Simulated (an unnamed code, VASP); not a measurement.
# One calculation of RbYSi2, two programs

```
CELL_PARAMETERS angstrom
4.17736 0.00000 0.00000
0.00000 4.17736 0.00000
0.00000 0.00000 4.46224
ATOMIC_POSITIONS crystal
Rb 0.00000 0.00000 0.50000
Y 0.00000 0.00000 0.00000
Si 0.50000 0.50000 0.74651
Si 0.50000 0.50000 0.25349
```

Alike in both runs: task relaxation of cell and atoms; functional PBE; k mesh 4 × 4 × 4; occupations gaussian, width 0.1 eV; no spin polarisation.

|  | VASP | unnamed code |
| --- | --- | --- |
| version | VASP 6.6.1 | unnamed code |
| potentials or method | VASP PAW PBE potentials, release 64 (Rb_sv, Y_sv, Si), cutoff 600 eV | scalar-relativistic, plane waves, PAW |
| valence electrons in the cell | 28 | 28 |

VASP gave:

| Quantity | Value |
| --- | --- |
| gap on the k mesh at the Fermi level, each at its own relaxed structure (eV) | none |
| relaxed volume (Å³/atom) | 28.42 |
| relaxed cell length with the largest relative difference (Å) | 7.589 |

Question: Estimate the unnamed code's values.

Answer: gap on the k mesh at the Fermi level, each at its own relaxed structure (eV): none; relaxed volume (Å³/atom): 28.40; relaxed cell length with the largest relative difference (Å): 7.576.

A gap of «none» marks a metal or a gap that the smearing closes.

The k mesh is coarse, so the values compare programs but aren't converged. Noted on VASP's run: the volume moved by over 15 %.

Time and hardware:

- unnamed code: 12 s of wall time on 1 thread of an AMD EPYC 9R45 (Zen 5), started by `dft run input.yaml --threads 1 --pin off --max-ram 2048MiB --backend cpu --events-out ev --progress --plain --runs-dir out`.

Each run was timed once on a host shared with other jobs, which can slow it. The unnamed code's time covers its whole relaxation, of 19 steps. The unnamed code was a development build. These times show the scale of the cost.
